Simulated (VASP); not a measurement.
# PbSeO in VASP: relaxation of cell and atoms with PBE

Aim: the relaxation of cell and atoms of PbSeO with PBE.

Program: VASP 6.6.1. These are calculated values, not measurements. Logs are shortened: lines on timing, memory, paths and dates and some standing lists are left out, and cuts for length are marked.

## (1) The cell of the first run

The cell holds a slab with vacuum, 3 atoms: a = 3.166 Å, b = 3.166 Å, c = 18.000 Å, α = 90.00°, β = 90.00°, γ = 120.00°.

## (2) Relaxation of cell and atoms, PBE

File INCAR:

```
PREC = Accurate ; ENCUT = 700
EDIFF = 1E-7 ; ISMEAR = -1
SIGMA = 0.02 ; LREAL = F
LASPH = T ; NELM = 120
ALGO = Normal ; ISIF = 3
LWAVE = F ; LCHARG = F
LDIPOL = T ; IDIPOL = 3
DIPOL = 0.5 0.5 0.500 ; GGA = PE
IBRION = 2 ; NSW = 80
EDIFFG = -0.005 ; GGA_COMPAT = F
NELMIN = 4 ; NELMDL = -8
LATTICE_CONSTRAINTS = .TRUE. .TRUE. .FALSE.
```

File KPOINTS:

```
regular mesh
0
Gamma
  12 12 1
```

File POSCAR:

```
PbSeO
1.0
    3.1664408350      0.0000000000      0.0000000000
   -1.5832204175      2.7422182027      0.0000000000
    0.0000000000      0.0000000000     18.0000000000
Pb O Se
1 1 1
Direct
    0.3333333333      0.6666666667      0.5000000000
    0.6666666667      0.3333333333      0.5858789728
    0.6666666667      0.3333333333      0.4141210272
```

Potentials or basis: VASP PAW PBE potentials, release 64 (Pb_d, O, Se).

Run with:

```bash
$ cat potpaw_PBE.64/Pb_d/POTCAR potpaw_PBE.64/O/POTCAR potpaw_PBE.64/Se/POTCAR > POTCAR
$ mpirun -np 1 vasp_std > vasp.out
```

OUTCAR:

```text
PREC = Accurate
   ENCUT = 700
   EDIFF = 1E-7
   ISMEAR = -1
   LREAL = F
   LASPH = T
   NELM = 120
   ISIF = 3
   GGA = PE
   IBRION = 2
   NSW = 80
   EDIFFG = -0.005
   NELMIN = 4
   NELMDL = -8

 ion  position               nearest neighbor table
   1  0.333  0.667  0.500-   2 2.39   3 2.39   2 2.39   3 2.39   2 2.39   3 2.39
   2  0.667  0.333  0.586-   1 2.39   1 2.39   1 2.39
   3  0.667  0.333  0.414-   1 2.39   1 2.39   1 2.39

  LATTYP: Found a hexagonal cell.
 ALAT       =     3.1664408350
 C/A-ratio  =     5.6846159262

  Lattice vectors:

 A1 = (   3.1664408350,   0.0000000000,   0.0000000000)
 A2 = (  -1.5832204175,   2.7422182027,   0.0000000000)
 A3 = (   0.0000000000,   0.0000000000,  18.0000000000)

Analysis of symmetry for initial positions (statically):
=====================================================================
 Subroutine PRICEL returns:
 Original cell was already a primitive cell.

 Routine SETGRP: Setting up the symmetry group for a
 hexagonal supercell.

 Subroutine GETGRP returns: Found  6 space group operations
 (whereof  6 operations were pure point group operations)
 out of a pool of 24 trial point group operations.

The static configuration has the point symmetry C_3v.

Analysis of symmetry for dynamics (positions and initial velocities):
=====================================================================
 Subroutine PRICEL returns:
 Original cell was already a primitive cell.

 Routine SETGRP: Setting up the symmetry group for a
 hexagonal supercell.

 Subroutine GETGRP returns: Found  6 space group operations
 (whereof  6 operations were pure point group operations)
 out of a pool of 24 trial point group operations.

The dynamic configuration has the point symmetry C_3v.

 Subroutine INISYM returns: Found  6 space group operations
 (whereof  6 operations are pure point group operations),
 and found     1 'primitive' translations

----------------------------------------------------------------------------------------

                                     Primitive cell

  volume of cell :     156.2953

  direct lattice vectors                    reciprocal lattice vectors
     3.166440835  0.000000000  0.000000000     0.315811996  0.182334141  0.000000000
    -1.583220417  2.742218203  0.000000000     0.000000000  0.364668282  0.000000000
     0.000000000  0.000000000 18.000000000     0.000000000  0.000000000  0.055555556

  length of vectors
     3.166440835  3.166440835 18.000000000     0.364668282  0.364668282  0.055555556

  position of ions in fractional coordinates (direct lattice)
     0.333333333  0.666666667  0.500000000
     0.666666667  0.333333333  0.585878973
     0.666666667  0.333333333  0.414121027

  ion indices of the primitive-cell ions
   primitive index   ion index
                 1           1
                 2           2
                 3           3

----------------------------------------------------------------------------------------

 KPOINTS: regular mesh

Automatic generation of k-mesh.
 Grid dimensions read from file:
 generate k-points for:   12   12    1

 Generating k-lattice:

  Cartesian coordinates                     Fractional coordinates (reciprocal lattice)
     0.026317666  0.015194512  0.000000000     0.083333333 -0.000000000  0.000000000
     0.000000000  0.030389023  0.000000000     0.000000000  0.083333333  0.000000000
     0.000000000  0.000000000  0.055555556     0.000000000  0.000000000  1.000000000

  Length of vectors
     0.030389023  0.030389023  0.055555556

  Shift w.r.t. Gamma in fractional coordinates (k-lattice)
     0.000000000  0.000000000  0.000000000

 Subroutine IBZKPT returns following result:
 ===========================================

 Found     19 irreducible k-points:

 Following reciprocal coordinates:
            Coordinates               Weight
  0.000000  0.000000  0.000000      1.000000
  0.083333 -0.000000  0.000000      6.000000
  0.166667  0.000000  0.000000      6.000000
  0.250000 -0.000000  0.000000      6.000000
  0.333333  0.000000  0.000000      6.000000
  0.416667  0.000000  0.000000      6.000000
[... 11 lines left out ...]
  0.333333  0.250000  0.000000     12.000000
  0.333333  0.333333  0.000000      2.000000
   k-points           NKPTS =     19   k-points in BZ     NKDIM =     19   number of bands    NBANDS=     17
   number of dos      NEDOS =    301   number of ions     NIONS =      3
   total plane-waves  NPLWV = 125440
   dimension x,y,z NGX =    28 NGY =   28 NGZ =  160
   dimension x,y,z NGXF=    56 NGYF=   56 NGZF=  320
   ions per type =               1   1   1
   NGX,Y,Z   is equivalent  to a cutoff of  14.70, 14.70, 14.78 a.u.
   NGXF,Y,Z  is equivalent  to a cutoff of  29.40, 29.40, 29.55 a.u.
 SYSTEM =  unknown system
   PREC   = accura    normal or accurate (medium, high low for compatibility)
   ISTART =      0    job   : 0-new  1-cont  2-samecut
   ICHARG =      2    charge: 1-file 2-atom 10-const
   ISPIN  =      1    spin polarized calculation?
   LNONCOLLINEAR =      F non collinear calculations
   LSORBIT =      F    spin-orbit coupling
   LASPH  =      T    aspherical Exc in radial PAW
   ENCUT  =  700.0 eV  51.45 Ry    7.17 a.u.   6.83  6.83 38.83*2*pi/ulx,y,z
   NELM   =    120;   NELMIN=  4; NELMDL= -8     # of ELM steps
   EDIFF  = 0.1E-06   stopping-criterion for ELM
   LREAL  =      F    real-space projection
   EDIFFG = -.5E-02   stopping-criterion for IOM
   NSW    =     80    number of steps for IOM
   IBRION =      2    ionic relax: 0-MD 1-quasi-New 2-CG
   NFREE  =      1    steps in history (QN), initial steepest desc. (CG)
   ISIF   =      3    stress and relaxation
   ISYM   =      2    0-nonsym 1-usesym 2-fastsym
   POTIM  = 0.5000    time-step for ionic-motion
   TEBEG  =    0.0;   TEEND  =   0.0 temperature during run
   PSTRESS=    0.0 pullay stress
   NELECT =      26.0000    total number of electrons
   NUPDOWN=      -1.0000    fix difference up-down
   EMIN   =  10.00;   EMAX   =-10.00  energy-range for DOS
   EFERMI =   0.00;   METHOD = LEGACY
   ISMEAR =    -1;   SIGMA  =   0.02  broadening in eV -4-tet -1-fermi 0-gaus
   EFERMI_NEDOS =   21; number of points for ismear=-14 and -15
   IALGO  =     38    algorithm
   IMIX   =      4    mixing-type and parameters
     AMIX     =   0.40;   BMIX     =  1.00
     AMIX_MAG =   1.60;   BMIX_MAG =  1.00
  volume/ion in A,a.u.               =      52.10       351.58
  Fermi-wavevector in a.u.,A,eV,Ry     =   0.900362  1.701438 11.029594  0.810652
  Thomas-Fermi vector in A             =   2.023311
   LORBIT       =      0    0 simple, 1 ext, 2 COOP (PROOUT), +10 PAW based schemes
   GGA     = PE    functional components
   LHFCALC =     F    Hartree Fock is set to
   AEXX    =    0.0000 exact exchange contribution
   IVDW    =     0    specifies the selected vdW correction
   LEPSILON=     F    determine dielectric tensor
   LRPA    =     F    only Hartree local field effects (RPA)
 conjugate gradient relaxation of ions
 non-spin polarized calculation
  energy-cutoff  :      700.00
  volume of cell :      156.30
 maximum number of plane-waves:      6621
 NGX is ok and might be reduce to    28
   NGX = 13   NGY = 13   NGZ = 77

--------------------------------------- Ionic step        1  -------------------------------------------

 number of electron      26.0000002 magnetization

 Free energy of the ion-electron system (eV)
  ---------------------------------------------------
  ext. energy  EPLUGINS =         0.00000000
  ---------------------------------------------------
  free energy    TOTEN  =        -8.46428704 eV

  energy without entropy =       -8.46350656  energy(sigma->0) =       -8.46389680

------------------------ aborting loop because EDIFF is reached ----------------------------------------

  FORCE on cell =-STRESS in cart. coord.  units (eV):
  Direction    XX          YY          ZZ          XY          YZ          ZX
  --------------------------------------------------------------------------------------
  -------------------------------------------------------------------------------------
  Total       17.2181319     17.2181319      8.5463600      0.0000000      0.0000000      0.0000000
  in kB      176.5024429    176.5024429     87.6084250      0.0000000      0.0000000      0.0000000
  external PRESSURE =     146.8711036 kB  Pullay stress =       0.0000000 kB
[... 55 lines left out ...]
  FREE ENERGIE OF THE ION-ELECTRON SYSTEM (eV)
  ---------------------------------------------------
  free  energy   TOTEN  =       -11.3875609273 eV

  energy  without entropy=      -11.3782909090  energy(sigma->0) =      -11.38292592

 dipolmoment           0.000000      0.000000     -0.200509 electrons x Angstroem

--------------------------------------- Ionic step        3  -------------------------------------------

 number of electron      26.0000003 magnetization

------------------------ aborting loop because EDIFF is reached ----------------------------------------
[... 26 lines left out ...]
  FREE ENERGIE OF THE ION-ELECTRON SYSTEM (eV)
  ---------------------------------------------------
  free  energy   TOTEN  =       -12.0468023042 eV

  energy  without entropy=      -12.0424205197  energy(sigma->0) =      -12.04461141

[... ionic steps 4 to 20 ...]

--------------------------------------- Ionic step       21  -------------------------------------------

 number of electron      25.9999999 magnetization

------------------------ aborting loop because EDIFF is reached ----------------------------------------
[... 69 lines left out ...]
--------------------------------------- Ionic step       23  -------------------------------------------

 number of electron      25.9999999 magnetization

 dipolmoment           0.000000      0.000000      0.026076 electrons x Angstroem

 Free energy of the ion-electron system (eV)
  ---------------------------------------------------
  ext. energy  EPLUGINS =         0.00000000
  ---------------------------------------------------
  free energy    TOTEN  =       -12.22299239 eV

  energy without entropy =      -12.21726898  energy(sigma->0) =      -12.22013068

 E-fermi :  -2.7321     XC(G=0):  -3.7746

 val. band max:       -2.7427813718   @ k =   0.2500  -0.0000   0.0000
 cond. band min:      -2.7199106894   @ k =   0.3333   0.3333   0.0000
 fundamental gap:      0.0228706825
 Fermi energy:        -2.7321051786

 k-point     1 :       0.0000    0.0000    0.0000
  band No.  band energies     occupation
      1     -20.9915      2.00000
      2     -19.4230      2.00000
      3     -19.4230      2.00000
      4     -19.2116      2.00000
      5     -19.2116      2.00000
      6     -19.1521      2.00000
[... 359 lines left out ...]
      6     -18.0503      2.00000
[... 9 lines left out ...]
     16       2.7736      0.00000
     17       3.0077      0.00000

------------------------ aborting loop because EDIFF is reached ----------------------------------------

 vacuum level on the upper side and lower side of the slab       (xc-potential included)         0.202        -0.218

  FORCE on cell =-STRESS in cart. coord.  units (eV):
  Direction    XX          YY          ZZ          XY          YZ          ZX
  --------------------------------------------------------------------------------------
  -------------------------------------------------------------------------------------
  Total        0.0015310      0.0015310     -0.0380184      0.0000000      0.0000000      0.0000000
  in kB        0.0124284      0.0124284     -0.3086213      0.0000000      0.0000000      0.0000000
  external PRESSURE =      -0.0945882 kB  Pullay stress =       0.0000000 kB
[... 18 lines left out ...]
  FREE ENERGIE OF THE ION-ELECTRON SYSTEM (eV)
  ---------------------------------------------------
  free  energy   TOTEN  =       -12.2229923862 eV

  energy  without entropy=      -12.2172689830  energy(sigma->0) =      -12.22013068

 reached required accuracy - stopping structural energy minimisation

 vacuum level on the upper side and lower side of the slab         3.590         3.159
```

Wall time 34 min (1 thread of Intel Xeon Platinum 8259CL at 2.50GHz (Skylake/Cascade Lake), shared host); peak memory 0.44 GiB.

Results:

```yaml
Free_energy: -12.2230 eV
Relaxed_cell: a = 3.558 Å, b = 3.558 Å, c = 18.000 Å, α = 90.00°, β = 90.00°, γ = 120.00°
Space_group_after_relaxing_to_0.1_Å: P3m1 (No. 156)
Energy_gained_by_relaxing: 1252.9 meV/atom
Ionic_steps: 23
Band_gap_on_the_k_mesh: zero (bands 13 and 14 overlap by 1.02 eV)
```

Forces on the atoms (eV/Å):
```
Pb   0.000  0.000  0.003
O    0.000  0.000 -0.002
Se   0.000  0.000 -0.001
```

Step by step:
| step | energy change (eV) | largest force (eV/Å) | pressure (GPa) | volume (Å³) |
| --- | --- | --- | --- | --- |
| 1 | 0.0000 | 10.8107 | 14.69 | 156.30 |
| 2 | -2.9233 | 0.9504 | -2.77 | 254.83 |
| 3 | -3.5825 | 1.2924 | -0.96 | 204.57 |
| 4 | -3.5853 | 1.1537 | -1.22 | 207.25 |
| 5 | -3.5849 | 1.2211 | -1.10 | 205.90 |
| 6 | -3.7185 | 0.6560 | -0.14 | 198.30 |
| 7 | -3.7349 | 0.3225 | 0.45 | 194.94 |
| 8 | -3.7493 | 0.1839 | 0.20 | 197.66 |
| 9 | -3.7539 | 0.0848 | -0.07 | 201.04 |
| 10 | -3.7541 | 0.1016 | -0.03 | 200.45 |
| 11 | -3.7554 | 0.0873 | 0.05 | 199.64 |
| 12 | -3.7557 | 0.1222 | 0.11 | 199.03 |
| 13 | -3.7569 | 0.0777 | 0.05 | 199.05 |
| 14 | -3.7578 | 0.0159 | -0.06 | 199.09 |
| 15 | -3.7579 | 0.0248 | -0.09 | 199.10 |
| 16 | -3.7585 | 0.0154 | -0.01 | 197.89 |
| 17 | -3.7586 | 0.0179 | 0.04 | 197.24 |
| 18 | -3.7586 | 0.0164 | 0.03 | 197.33 |
| 19 | -3.7587 | 0.0035 | 0.01 | 197.14 |
| 20 | -3.7587 | 0.0022 | 0.01 | 197.13 |
| 21 | -3.7587 | 0.0087 | -0.02 | 197.43 |
| 22 | -3.7587 | 0.0063 | -0.01 | 197.34 |
| 23 | -3.7587 | 0.0028 | -0.01 | 197.37 |

Final structure:
```yaml
crystal:
  lattice:
    - [3.55826, 0.00000, 0.00000]
    - [-1.77913, 3.08154, 0.00000]
    - [0.00000, 0.00000, 18.00000]
  atoms:
    - { symbol: Pb, position: [0.33333, 0.66667, 0.52451] }
    - { symbol: O, position: [0.66667, 0.33333, 0.57903] }
    - { symbol: Se, position: [0.66667, 0.33333, 0.39647] }
```

Levels at points of the mesh, in eV from the Fermi level:
| k point | band 11 | band 12 | band 13 | band 14 | band 15 | band 16 |
| --- | --- | --- | --- | --- | --- | --- |
| (0.00, 0.00, 0.00) | -1.71 | -1.29 | 0.86 | 0.86 | 3.71 | 5.58 |
| (0.50, 0.00, 0.00) | -3.27 | -1.07 | -0.20 | -0.16 | 2.44 | 5.22 |

Caveat: the volume moved by over 15 % at a fixed basis, so the end points are rough; the relaxation moved the vacuum too, so the length across it says nothing of the material; spin-orbit coupling is left out, which moves the levels of the heavy elements.

The gap in the log of VASP goes by the Fermi energy; the results here count the filled bands.